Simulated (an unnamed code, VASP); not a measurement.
## One calculation of YMg2O2, two programs

```
CELL_PARAMETERS angstrom
-2.72112 2.72112 2.59102
2.72112 -2.72112 2.59102
2.72112 2.72112 -2.59102
ATOMIC_POSITIONS crystal
Y 0.50000 0.50000 0.00000
Mg 0.50000 0.00000 0.50000
Mg 0.00000 0.50000 0.50000
O 0.87230 0.87230 0.00000
O 0.12770 0.12770 0.00000
```

Alike in both runs: task relaxation of cell and atoms; functional PBE; k mesh 4 × 4 × 4; occupations gaussian, width 0.1 eV; no spin polarisation.

```csv
,VASP,unnamed code
version,VASP 6.6.1,unnamed code
potentials or method,"VASP PAW PBE potentials, release 64 (Y_sv, Mg, O), cutoff 600 eV","scalar-relativistic, plane waves, PAW"
valence electrons in the cell,27,43
```

```csv
,VASP,unnamed code,unnamed code less VASP
"gap on the k mesh at the Fermi level, each at its own relaxed structure (eV)",none,none,-
relaxed volume (Å³/atom),23.72,24.65,+0.934
relaxed cell length with the largest relative difference (Å),5.391,5.469,+0.0783
```

A gap of «none» marks a metal or a gap that the smearing closes. VASP's potentials hold 27 valence electrons a cell and the unnamed code's 43, so a difference there can come from the potentials and not from the codes.

The k mesh is coarse, so the values compare programs but aren't converged. Noted on VASP's run: the volume moved by over 15 %.

How long it took:

- unnamed code: 28 s of wall time on 1 thread of an Arm Neoverse V2, started by `dft run input.yaml --threads 1 --pin off --max-ram 2560MiB --backend cpu --events-out ev --progress --plain --runs-dir out`.

Each run was timed once on a shared host, so it is rough. The unnamed code's time covers its whole relaxation, of 13 steps. The unnamed code was a development build.
